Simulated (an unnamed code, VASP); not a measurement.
# Two plane-wave programs on Mo

```
Mo
1.0
    -1.57521    1.52796    1.57521
     1.57521   -1.52796    1.57521
     1.57521    1.52796   -1.57521
Mo
1
Direct
  0.00000 0.00000 0.00000
```

Change from the starting cell: strain -0.0300 x Voigt [0, 1, 0, 0, 0, 0], atoms carried along.

Alike in both runs: task single point; functional r2SCAN; k mesh 26 × 26 × 26; occupations gaussian, width 0.15 eV; no spin polarisation.

```csv
,VASP,unnamed code
version,VASP 6.6.1,unnamed code
potentials or method,"VASP PAW PBE potentials, release 64 (Mo_sv)","scalar-relativistic, plane waves, PAW"
plane-wave cutoff (eV),520,500
valence electrons in the cell,14,14
```

VASP gave:

| Property | Result |
| --- | --- |
| gap on the k mesh at the Fermi level (eV) | none |
| pressure (GPa) | 10.4 |
| traceless stress, the component that is largest in VASP (GPa) | 7.54 |

Q: What did the unnamed code give for the same quantities?

A: gap on the k mesh at the Fermi level (eV): none; pressure (GPa): 9.1; traceless stress, the component that is largest in VASP (GPa): 7.54.

VASP's potentials were made for PBE, not for r2SCAN. A gap of «none» marks a metal or a gap that the smearing closes. With one functional, cell and mesh, what is left measures potentials, basis and numerics.

Time and hardware:

|  | VASP | unnamed code |
| --- | --- | --- |
| wall time | not given | 60 s |
| run on | 1 core | 1 thread |
| processor | virtual AMD Turin | Intel Xeon at 2.5 GHz (Skylake/Cascade Lake) |
| launch command | `mpirun -np 1 vasp_std > vasp.out` | `dft run input.yaml --threads 1 --pin off --max-ram 2560MiB --backend cpu --events-out ev --progress --plain --runs-dir out` |

Each run was timed once on a host shared with other jobs, which can slow it. A run may also have computed things that aren't shown. The unnamed code was a development build.
